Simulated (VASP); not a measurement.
# C in VASP: single point with PBE+D3(BJ)

Aim: the single point of C with PBE+D3(BJ).

Everything below comes from runs of VASP 6.6.1. Logs are shortened: lines on timing, memory, paths and dates and some standing lists are left out, and cuts for length are marked.

## Step 1: The cell of the first run

The cell holds a slab with vacuum, 2 atoms: a = 2.466 Å, b = 2.466 Å, c = 17.304 Å, α = 90.00°, β = 90.00°, γ = 120.00°.

## Step 2: Single point, PBE+D3(BJ)

The input, INCAR:

```
SYSTEM = C
ALGO     = Normal         ! electronic algorithm
DIPOL    = 0.5 0.5 0.500
EDIFF    = 1E-6           ! SCF threshold, eV
ENCUT    = 520            ! plane-wave cutoff, eV
GGA      = PE             ! functional
GGA_COMPAT= .FALSE.      
IDIPOL   = 3            
ISIF     = 2              ! what is computed and relaxed
ISMEAR   = 0              ! smearing method
IVDW     = 12             ! dispersion correction
LASPH    = .TRUE.         ! aspherical terms in the spheres
LCHARG   = .FALSE.        ! write CHGCAR
LDIPOL   = .TRUE.       
LREAL    = .FALSE.        ! projectors in reciprocal space
LWAVE    = .FALSE.        ! write WAVECAR
NBANDS   = 11             ! bands
NELM     = 120            ! most SCF steps
NELMDL   = -8           
PREC     = Accurate       ! precision mode
SIGMA    = 0.05           ! smearing width, eV
```

The input, KPOINTS:

```
k-points
0
G
  15 15 1
  0 0 0
```

The input, POSCAR:

```
C
1.0
    2.4657388154      0.0000000000      0.0000000000
   -1.2328694077      2.1353924532      0.0000000000
    0.0000000000      0.0000000000     17.3040001536
C
2
Direct
    0.3333333333      0.6666666667      0.4999994171
    0.6666666667      0.3333333333      0.5000005829
```

Potentials or basis: VASP PAW PBE potentials, release 64 (C).

Started as:

```bash
> cat potpaw_PBE.64/C/POTCAR > POTCAR
> mpirun -np 1 vasp_std > vasp.out
```

OUTCAR:

```text
SYSTEM = C
   EDIFF = 1E-6
   ENCUT = 520
   GGA = PE
   ISIF = 2
   ISMEAR = 0
   IVDW = 12
   LASPH = .TRUE.
   LREAL = .FALSE.
   NELM = 120
   NELMDL = -8
   PREC = Accurate
 IVDW          = 12

 ion  position               nearest neighbor table
   1  0.333  0.667  0.500-   2 1.42   2 1.42   2 1.42
   2  0.667  0.333  0.500-   1 1.42   1 1.42   1 1.42

  LATTYP: Found a hexagonal cell.
 ALAT       =     2.4657388154
 C/A-ratio  =     7.0177749750

  Lattice vectors:

 A1 = (   2.4657388154,   0.0000000000,   0.0000000000)
 A2 = (  -1.2328694077,   2.1353924532,   0.0000000000)
 A3 = (   0.0000000000,   0.0000000000,  17.3040001536)

Analysis of symmetry for initial positions (statically):
=====================================================================
 Subroutine PRICEL returns:
 Original cell was already a primitive cell.

 Routine SETGRP: Setting up the symmetry group for a
 hexagonal supercell.

 Subroutine GETGRP returns: Found 24 space group operations
 (whereof 24 operations were pure point group operations)
 out of a pool of 24 trial point group operations.

The static configuration has the point symmetry D_6h.

Analysis of symmetry for dynamics (positions and initial velocities):
=====================================================================
 Subroutine PRICEL returns:
 Original cell was already a primitive cell.

 Routine SETGRP: Setting up the symmetry group for a
 hexagonal supercell.

 Subroutine GETGRP returns: Found 24 space group operations
 (whereof 24 operations were pure point group operations)
 out of a pool of 24 trial point group operations.

The dynamic configuration has the point symmetry D_6h.

 Subroutine INISYM returns: Found 24 space group operations
 (whereof 24 operations are pure point group operations),
 and found     1 'primitive' translations

----------------------------------------------------------------------------------------

                                     Primitive cell

  volume of cell :      91.1111

  direct lattice vectors                    reciprocal lattice vectors
     2.465738815  0.000000000  0.000000000     0.405557958  0.234148996  0.000000000
    -1.232869408  2.135392453  0.000000000     0.000000000  0.468297993  0.000000000
     0.000000000  0.000000000 17.304000154     0.000000000  0.000000000  0.057790106

  length of vectors
     2.465738815  2.465738815 17.304000154     0.468297993  0.468297993  0.057790106

  position of ions in fractional coordinates (direct lattice)
     0.333333333  0.666666667  0.499999417
     0.666666667  0.333333333  0.500000583

  ion indices of the primitive-cell ions
   primitive index   ion index
                 1           1
                 2           2

----------------------------------------------------------------------------------------

 KPOINTS: k-points

Automatic generation of k-mesh.
 Grid dimensions read from file:
 generate k-points for:   15   15    1

 Generating k-lattice:

  Cartesian coordinates                     Fractional coordinates (reciprocal lattice)
     0.027037197  0.015609933  0.000000000     0.066666667  0.000000000  0.000000000
     0.000000000  0.031219866  0.000000000     0.000000000  0.066666667  0.000000000
     0.000000000  0.000000000  0.057790106     0.000000000  0.000000000  1.000000000

  Length of vectors
     0.031219866  0.031219866  0.057790106

  Shift w.r.t. Gamma in fractional coordinates (k-lattice)
     0.000000000  0.000000000  0.000000000

 Subroutine IBZKPT returns following result:
 ===========================================

 Found     27 irreducible k-points:

 Following reciprocal coordinates:
            Coordinates               Weight
  0.000000  0.000000  0.000000      1.000000
  0.066667  0.000000  0.000000      6.000000
  0.133333  0.000000  0.000000      6.000000
  0.200000  0.000000  0.000000      6.000000
  0.266667  0.000000  0.000000      6.000000
  0.333333  0.000000  0.000000      6.000000
[... 16 lines left out ...]
  0.333333  0.200000  0.000000     12.000000
  0.400000  0.200000  0.000000      6.000000
 [... further k-points ...]
   k-points           NKPTS =     27   k-points in BZ     NKDIM =     27   number of bands    NBANDS=     11
   number of dos      NEDOS =    301   number of ions     NIONS =      2
   total plane-waves  NPLWV =  45360
   dimension x,y,z NGX =    18 NGY =   18 NGZ =  140
   dimension x,y,z NGXF=    36 NGYF=   36 NGZF=  280
   ions per type =               2
   NGX,Y,Z   is equivalent  to a cutoff of  12.14, 12.14, 13.45 a.u.
   NGXF,Y,Z  is equivalent  to a cutoff of  24.27, 24.27, 26.90 a.u.
 SYSTEM =  C
   PREC   = accura    normal or accurate (medium, high low for compatibility)
   ISTART =      0    job   : 0-new  1-cont  2-samecut
   ICHARG =      2    charge: 1-file 2-atom 10-const
   ISPIN  =      1    spin polarized calculation?
   LNONCOLLINEAR =      F non collinear calculations
   LSORBIT =      F    spin-orbit coupling
   LASPH  =      T    aspherical Exc in radial PAW
   ENCUT  =  520.0 eV  38.22 Ry    6.18 a.u.   4.58  4.58 32.17*2*pi/ulx,y,z
   NELM   =    120;   NELMIN=  2; NELMDL= -8     # of ELM steps
   EDIFF  = 0.1E-05   stopping-criterion for ELM
   LREAL  =      F    real-space projection
   EDIFFG = 0.1E-04   stopping-criterion for IOM
   NSW    =      0    number of steps for IOM
   IBRION =     -1    ionic relax: 0-MD 1-quasi-New 2-CG
   NFREE  =      0    steps in history (QN), initial steepest desc. (CG)
   ISIF   =      2    stress and relaxation
   ISYM   =      2    0-nonsym 1-usesym 2-fastsym
   POTIM  = 0.5000    time-step for ionic-motion
   TEBEG  =    0.0;   TEEND  =   0.0 temperature during run
   PSTRESS=    0.0 pullay stress
   NELECT =       8.0000    total number of electrons
   NUPDOWN=      -1.0000    fix difference up-down
   EMIN   =  10.00;   EMAX   =-10.00  energy-range for DOS
   EFERMI =   0.00;   METHOD = LEGACY
   ISMEAR =     0;   SIGMA  =   0.05  broadening in eV -4-tet -1-fermi 0-gaus
   EFERMI_NEDOS =   21; number of points for ismear=-14 and -15
   IALGO  =     38    algorithm
   IMIX   =      4    mixing-type and parameters
     AMIX     =   0.40;   BMIX     =  1.00
     AMIX_MAG =   1.60;   BMIX_MAG =  1.00
  volume/ion in A,a.u.               =      45.56       307.42
  Fermi-wavevector in a.u.,A,eV,Ry     =   0.727636  1.375033  7.203668  0.529455
  Thomas-Fermi vector in A             =   1.818910
   LORBIT       =      0    0 simple, 1 ext, 2 COOP (PROOUT), +10 PAW based schemes
   GGA     = PE    functional components
   LHFCALC =     F    Hartree Fock is set to
   AEXX    =    0.0000 exact exchange contribution
   IVDW    =    12    specifies the selected vdW correction
   LEPSILON=     F    determine dielectric tensor
   LRPA    =     F    only Hartree local field effects (RPA)
 non-spin polarized calculation
 Gauss-broadening in eV      SIGMA  =   0.05
  energy-cutoff  :      520.00
  volume of cell :       91.11
 maximum number of plane-waves:      2484
   NGX =  9   NGY =  9   NGZ = 65

 number of electron       7.9999999 magnetization

 dipolmoment           0.000000      0.000000      0.000000 electrons x Angstroem

 Free energy of the ion-electron system (eV)
  ---------------------------------------------------
  ext. energy  EPLUGINS =         0.00000000
  ---------------------------------------------------
  free energy    TOTEN  =       -18.44845795 eV

  energy without entropy =      -18.44795645  energy(sigma->0) =      -18.44820720

 E-fermi :  -2.5077     XC(G=0):  -2.4919

 val. band max:       -2.5076647449   @ k =   0.3333   0.3333   0.0000
 cond. band min:      -2.5076647396   @ k =   0.3333   0.3333   0.0000
 fundamental gap:      0.0000000053
 Fermi energy:        -2.5076647422

 k-point     1 :       0.0000    0.0000    0.0000
  band No.  band energies     occupation
      1     -22.0326      2.00000
      2     -10.1269      2.00000
      3      -5.5537      2.00000
      4      -5.5537      2.00000
      5       0.7496      0.00000
      6       1.5839      0.00000
      7       2.0198      0.00000
      8       3.3431      0.00000
      9       3.9281      0.00000
     10       5.7998      0.00000
     11       5.7998      0.00000

 k-point     2 :       0.0667    0.0000    0.0000
  band No.  band energies     occupation
      1     -21.9276      2.00000
      2     -10.0015      2.00000
      3      -5.9780      2.00000
      4      -5.7757      2.00000
      5       0.8922      0.00000
      6       1.7280      0.00000
      7       2.1656      0.00000
      8       3.4872      0.00000
      9       4.0711      0.00000
     10       5.8494      0.00000
     11       6.2505      0.00000

 k-point     3 :       0.1333    0.0000    0.0000
  band No.  band energies     occupation
      1     -21.6132      2.00000
      2      -9.6273      2.00000
      3      -7.1054      2.00000
      4      -6.3385      2.00000
      5       1.3200      0.00000
      6       2.1601      0.00000
      7       2.6031      0.00000
      8       3.9188      0.00000
      9       4.4996      0.00000
     10       5.8681      0.00000
     11       7.4912      0.00000
[... 267 lines left out ...]
 k-point    23 :       0.3333    0.2000    0.0000
  band No.  band energies     occupation
      1     -17.1094      2.00000
      2     -14.1582      2.00000
      3     -11.2223      2.00000
      4      -4.6575      2.00000
      5      -0.4722      0.00000
      6       7.6439      0.00000
      7       8.1880      0.00000
      8       8.3835      0.00000
      9       9.1602      0.00000
     10       9.7288      0.00000
     11      10.8792      0.00000

 k-point    24 :       0.4000    0.2000    0.0000
  band No.  band energies     occupation
      1     -16.1830      2.00000
      2     -15.1937      2.00000
      3     -11.3550      2.00000
      4      -4.0093      2.00000
      5      -1.2091      0.00000
      6       8.3021      0.00000
      7       8.8177      0.00000
      8       9.3951      0.00000
      9       9.6230      0.00000
     10      10.6522      0.00000
     11      11.1653      0.00000

 [... further k-points ...]

------------------------ aborting loop because EDIFF is reached ----------------------------------------

 vacuum level on the upper side and lower side of the slab       (xc-potential included)        -0.112        -0.112

 Edisp (eV)   -0.17731

 E8    (eV) :    -0.0555

  FORCE on cell =-STRESS in cart. coord.  units (eV):
  Direction    XX          YY          ZZ          XY          YZ          ZX
  --------------------------------------------------------------------------------------
  -------------------------------------------------------------------------------------
  Total       0.07933     0.07933    -0.01161    -0.00000    -0.00000     0.00000
  in kB       1.39496     1.39496    -0.20424    -0.00000    -0.00000     0.00000
  external pressure =        0.86 kB  Pullay stress =        0.00 kB

 VOLUME and BASIS-vectors are now :
 -----------------------------------------------------------------------------
  energy-cutoff  :      520.00
  volume of cell :       91.11
      direct lattice vectors                 reciprocal lattice vectors
     2.465738815  0.000000000  0.000000000     0.405557958  0.234148996  0.000000000
    -1.232869408  2.135392453  0.000000000     0.000000000  0.468297993  0.000000000
     0.000000000  0.000000000 17.304000154     0.000000000  0.000000000  0.057790106

 POSITION                                       TOTAL-FORCE (eV/Angst)
 -----------------------------------------------------------------------------------
     -0.00000      1.42359      8.65199         0.000000      0.000000     -0.000000
      1.23287      0.71180      8.65201         0.000000     -0.000000      0.000000
 -----------------------------------------------------------------------------------
    total drift:                                0.000000     -0.000000     -0.000000

  FREE ENERGIE OF THE ION-ELECTRON SYSTEM (eV)
  ---------------------------------------------------
  free  energy   TOTEN  =       -18.6257684481 eV

  energy  without entropy=      -18.6252669462  energy(sigma->0) =      -18.62551770

 vacuum level on the upper side and lower side of the slab         1.652         1.652
```

It took 31 s on 1 thread of Intel Xeon (Emerald Rapids), shared host; peak memory 0.2 GiB.

Results:

```
Free energy                : -18.6258 eV
Band gap on the k mesh     : zero (filled and empty bands touch)
Dispersion energy per atom : -0.089 eV
```

Levels at points of the mesh, in eV from the Fermi level:
```tsv
k point	band 1	band 2	band 3	band 4	band 5	band 6	band 7	band 8
(0.00, 0.00, 0.00)	-19.52	-7.62	-3.05	-3.05	3.26	4.09	4.53	5.85
```
